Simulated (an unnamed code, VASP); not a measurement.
**Zr3CdC in VASP and in the unnamed code**

```
Zr Cd C
1.0
     4.57210    0.00000    0.00000
     0.00000    4.57210    0.00000
     0.00000    0.00000    4.57210
Zr Cd C
3 1 1
Direct
  0.00000 0.50000 0.50000
  0.50000 0.00000 0.50000
  0.50000 0.50000 0.00000
  0.00000 0.00000 0.00000
  0.50000 0.50000 0.50000
```

Alike in both runs: functional PBE; k mesh 8 × 8 × 8; occupations gaussian, width 0.1 eV; no spin polarisation.

The unnamed code relaxed the structure, and its values are those at the end. VASP's run is a single point on that final structure, the one shown.

```csv
,VASP,unnamed code
version,VASP 6.6.1,unnamed code
potentials or method,"VASP PAW PBE potentials, release 64 (Zr_sv, Cd, C)","scalar-relativistic, plane waves, PAW"
plane-wave cutoff (eV),520,420
valence electrons in the cell,52,60
```

|  | VASP | unnamed code | unnamed code less VASP |
| --- | --- | --- | --- |
| gap on the k mesh at the Fermi level (eV) | none | none | - |
| pressure (GPa) | 0.2 | 0.0 | -0.16 |

A gap of «none» marks a metal or a gap that the smearing closes. VASP's potentials hold 52 valence electrons a cell and the unnamed code's 60, so a difference there can come from the potentials and not from the codes.

Run times:

|  | VASP | unnamed code |
| --- | --- | --- |
| wall time | not given | 9.3 s |
| run on | 1 core | 1 thread |
| processor | Intel Xeon 6975P-C (Granite Rapids) | AMD EPYC 9R45 (Zen 5) |
| launch command | `mpirun -np 1 vasp_std > vasp.out` | `dft run input.yaml --threads 1 --pin off --max-ram 2048MiB --backend cpu --events-out ev --progress --plain --runs-dir out` |

Each time is that of a single run on a shared host, so it is rough. The unnamed code's time covers its whole relaxation, of 4 steps. The unnamed code was a development build. These times show the scale of the cost.
